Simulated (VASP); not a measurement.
# PrHRh3 in VASP: further runs, part 2 of 2

VASP 6.6.1. The steps go on from the part before.

## (4) Single point, PBE

This run uses another cell than the first one, of 26.60 Å³/atom.

INCAR reads:

```
SYSTEM = PrHRh3
PREC = Accurate
ENCUT = 600
EDIFF = 1E-6
ISMEAR = 0
SIGMA = 0.2
LREAL = .FALSE.
LASPH = .TRUE.
NELM = 200
ALGO = Normal
ISIF = 2
LWAVE = .FALSE.
LCHARG = .TRUE.
GGA = PE
LELF = .TRUE.
LVHAR = .TRUE.
NBANDS = 38
GGA_COMPAT = .FALSE.
LMAXMIX = 6
```

KPOINTS reads:

```
regular mesh
0
G
  4 4 4
  0 0 0
```

POSCAR reads:

```
PrHRh3
1.0
    5.1045508104      0.0000000000      0.0000000000
    0.0000000000      5.1045508104      0.0000000000
    0.0000000000      0.0000000000      5.1045508104
Pr H Rh
1 1 3
Direct
    0.5000000000      0.5000000000      0.5000000000
    0.0000000000      0.0000000000      0.0000000000
    0.0000000000      0.5000000000      0.5000000000
    0.5000000000      0.0000000000      0.5000000000
    0.5000000000      0.5000000000      0.0000000000
```

Potentials or basis: VASP PAW PBE potentials, release 64 (Pr, H, Rh_pv).

On the command line:

```console
> cat potpaw_PBE.64/Pr/POTCAR potpaw_PBE.64/H/POTCAR potpaw_PBE.64/Rh_pv/POTCAR > POTCAR
> mpirun -np 1 vasp_std > vasp.out
```

OUTCAR:

```text
SYSTEM = PrHRh3
   PREC = Accurate
   ENCUT = 600
   EDIFF = 1E-6
   ISMEAR = 0
   LREAL = .FALSE.
   LASPH = .TRUE.
   NELM = 200
   ISIF = 2
   GGA = PE

 ion  position               nearest neighbor table
   1  0.500  0.500  0.500-   3 2.55   4 2.55   5 2.55   5 2.55   4 2.55   3 2.55
   2  0.000  0.000  0.000-
   3  0.000  0.500  0.500-   1 2.55   1 2.55
   4  0.500  0.000  0.500-   1 2.55   1 2.55
   5  0.500  0.500  0.000-   1 2.55   1 2.55

  LATTYP: Found a simple cubic cell.
 ALAT       =     5.1045508104

  Lattice vectors:

 A1 = (   5.1045508104,   0.0000000000,   0.0000000000)
 A2 = (   0.0000000000,   5.1045508104,   0.0000000000)
 A3 = (   0.0000000000,   0.0000000000,   5.1045508104)

Analysis of symmetry for initial positions (statically):
=====================================================================
 Subroutine PRICEL returns:
 Original cell was already a primitive cell.

 Routine SETGRP: Setting up the symmetry group for a
 simple cubic supercell.

 Subroutine GETGRP returns: Found 48 space group operations
 (whereof 48 operations were pure point group operations)
 out of a pool of 48 trial point group operations.

The static configuration has the point symmetry O_h .

Analysis of symmetry for dynamics (positions and initial velocities):
=====================================================================
 Subroutine PRICEL returns:
 Original cell was already a primitive cell.

 Routine SETGRP: Setting up the symmetry group for a
 simple cubic supercell.

 Subroutine GETGRP returns: Found 48 space group operations
 (whereof 48 operations were pure point group operations)
 out of a pool of 48 trial point group operations.

The dynamic configuration has the point symmetry O_h .

 Subroutine INISYM returns: Found 48 space group operations
 (whereof 48 operations are pure point group operations),
 and found     1 'primitive' translations
[... 104 lines left out ...]
   IMIX   =      4    mixing-type and parameters
     AMIX     =   0.40;   BMIX     =  1.00
     AMIX_MAG =   1.60;   BMIX_MAG =  1.00
  volume/ion in A,a.u.               =      26.60       179.51
  Fermi-wavevector in a.u.,A,eV,Ry     =   1.248537  2.359392 21.209358  1.558844
  Thomas-Fermi vector in A             =   2.382619
   LORBIT       =      0    0 simple, 1 ext, 2 COOP (PROOUT), +10 PAW based schemes
   GGA     = PE    functional components
   LHFCALC =     F    Hartree Fock is set to
   AEXX    =    0.0000 exact exchange contribution
   IVDW    =     0    specifies the selected vdW correction
   LEPSILON=     F    determine dielectric tensor
   LRPA    =     F    only Hartree local field effects (RPA)
 non-spin polarized calculation
 Gauss-broadening in eV      SIGMA  =   0.20
  energy-cutoff  :      600.00
  volume of cell :      133.01
 maximum number of plane-waves:      4468
 NGX is ok and might be reduce to    42

 number of electron      59.0000014 magnetization

 Free energy of the ion-electron system (eV)
  ---------------------------------------------------
  ext. energy  EPLUGINS =         0.00000000
  ---------------------------------------------------
  free energy    TOTEN  =       -23.39171827 eV

  energy without entropy =      -23.26842759  energy(sigma->0) =      -23.33007293

 E-fermi :   2.6779     XC(G=0):  -9.0793

 val. band max:        2.6678140567   @ k =   0.0000   0.0000   0.0000
 cond. band min:       2.7604554219   @ k =   0.5000   0.5000   0.0000
 fundamental gap:      0.0926413653
 Fermi energy:         2.6779380535

 k-point     1 :       0.0000    0.0000    0.0000
  band No.  band energies     occupation
      1     -43.1459      2.00000
      2     -43.1459      2.00000
      3     -43.1459      2.00000
      4     -42.3435      2.00000
      5     -42.3435      2.00000
      6     -42.3435      2.00000
[... 399 lines left out ...]
     37       3.5003      0.00000
     38       3.5003      0.00000

------------------------ aborting loop because EDIFF is reached ----------------------------------------

  FORCE on cell =-STRESS in cart. coord.  units (eV):
  Direction    XX          YY          ZZ          XY          YZ          ZX
  --------------------------------------------------------------------------------------
  -------------------------------------------------------------------------------------
  Total       -7.1411704     -7.1411704     -7.1411704     -0.0000000      0.0000000      0.0000000
  in kB      -86.0215743    -86.0215743    -86.0215743     -0.0000000      0.0000000      0.0000000
  external PRESSURE =     -86.0215743 kB  Pullay stress =       0.0000000 kB

 VOLUME and BASIS-vectors are now :
 -----------------------------------------------------------------------------
  energy-cutoff  :      600.00
  volume of cell :      133.01
      direct lattice vectors                 reciprocal lattice vectors
     5.104550810  0.000000000  0.000000000     0.195903623  0.000000000  0.000000000
     0.000000000  5.104550810  0.000000000     0.000000000  0.195903623  0.000000000
     0.000000000  0.000000000  5.104550810     0.000000000  0.000000000  0.195903623

 POSITION                                       TOTAL-FORCE (eV/Angst)
 -----------------------------------------------------------------------------------
      2.55228      2.55228      2.55228         0.000000      0.000000      0.000000
      0.00000      0.00000      0.00000         0.000000      0.000000      0.000000
      0.00000      2.55228      2.55228         0.000000      0.000000      0.000000
      2.55228      0.00000      2.55228         0.000000      0.000000      0.000000
      2.55228      2.55228      0.00000         0.000000      0.000000      0.000000
 -----------------------------------------------------------------------------------
    total drift:                                0.000000     -0.000000      0.000000

  FREE ENERGIE OF THE ION-ELECTRON SYSTEM (eV)
  ---------------------------------------------------
  free  energy   TOTEN  =       -23.3917182726 eV

  energy  without entropy=      -23.2684275926  energy(sigma->0) =      -23.33007293
```

Run time: 1.9 min. Hardware: 1 thread of Intel Xeon 8481C, shared host; peak memory 0.3 GiB.

What came out:

```
Free energy            : -23.3917 eV
Pressure               : -8.6 GPa
Band gap on the k mesh : zero (an odd number of electrons rules out a gap without spin polarisation)
```

Caveat: the cell stands under tension; spin-orbit coupling is left out, which moves the levels of the heavy elements; semilocal functionals describe open f shells poorly, which spoils levels, moments and volumes. Spin polarisation is off, so any magnetic state and its effect on volume and gap are missing.

## (5) The runs side by side

```csv
potentials or basis,cell,k mesh,cutoff (eV),smearing,gap on the mesh (eV),pressure (GPa)
"VASP PAW PBE potentials, release 64 (Pr_3, H, Rh_pv), 4f in core","a = 4.093 Å, 5 atoms, atomic positions A",6 × 6 × 6,500,gaussian 0.1 eV,none,9.2
"VASP PAW PBE potentials, release 64 (Pr, H, Rh_pv)","a = 4.170 Å, 5 atoms, atomic positions B",4 × 4 × 4,600,gaussian 0.2 eV,none,-8.8
"VASP PAW PBE potentials, release 64 (Pr, H, Rh_pv)","a = 5.105 Å, 5 atoms, atomic positions C",4 × 4 × 4,600,gaussian 0.2 eV,none,-8.6
```

Alike in all rows: task single point; level PBE; no spin polarisation.

Caveats: some runs use coarse meshes; spin-orbit coupling is left out, which moves the levels of the heavy elements; semilocal functionals describe open f shells poorly, which spoils levels, moments and volumes (at least some runs); the cell stands under pressure (at least some runs); the 4f electrons are frozen in the core, so they carry no moment and show no levels (at least some runs); the cell stands under tension (at least some runs).

Absolute energies hang on the potentials; compare differences alone.

The gap in the log of VASP goes by the Fermi energy; the results here count the filled bands.